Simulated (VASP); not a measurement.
Set up this calculation in VASP 6.6.1, as the native input.

```yaml
Task: electric field gradients
Functional: LDA
Potentials_or_basis: VASP PAW LDA potentials, release 64 (Li_sv)
Cutoff: 520 eV
k_mesh: 12 × 12 × 12
Occupations: fermi-dirac, width 0.08 eV
Spin: no spin polarisation
Dipole_correction: no
Further_INCAR_settings: ALGO = Normal; EDIFF = 1e-08; NBANDS = 12
```

The structure of Li lies in POSCAR:

```
Li
1.0
    1.5400926188      0.8891728880      7.5373702775
   -1.5400926188      0.8891728880      7.5373702775
    0.0000000000     -1.7783457762      7.5373702775
Li
3
Direct
    0.0000000000      0.0000000000      0.0000000000
    0.2220000000      0.2220000000      0.2220000000
    0.7780000000      0.7780000000      0.7780000000
```

One way to write it, as run:

INCAR

```
SYSTEM = Li
ALGO = Normal
EDIFF = 1E-8
ENCUT = 520
ISIF = 2
ISMEAR = -1
LASPH = .TRUE.
LCHARG = .FALSE.
LEFG = .TRUE.
LREAL = .FALSE.
LWAVE = .FALSE.
NBANDS = 12
NELM = 60
PREC = Accurate
SIGMA = 0.08
```

KPOINTS

```
k-points
0
G
  12 12 12
  0 0 0
```

Potentials or basis: VASP PAW LDA potentials, release 64 (Li_sv).

The run is started by

```bash
$ cat potpaw_LDA.64/Li_sv/POTCAR > POTCAR
$ mpirun -np 1 vasp_std > vasp.out
```

It gave:

```json
{
  "Largest force": "0.009 eV/Å",
  "Band gap on the k mesh": "zero (an odd number of electrons rules out a gap without spin polarisation)",
  "Largest electric field gradient by atom": "Li +0.05, +0.07 (each value once) V/Å²"
}
```

Caveat: without QUAD_EFG the Cq values of the log hold for a quadrupole moment of 1 mb, not for the nuclei.

Wall time 16 min on 1 thread of Intel Xeon 8259CL, with other jobs on the host, peak memory 0.39 GiB.
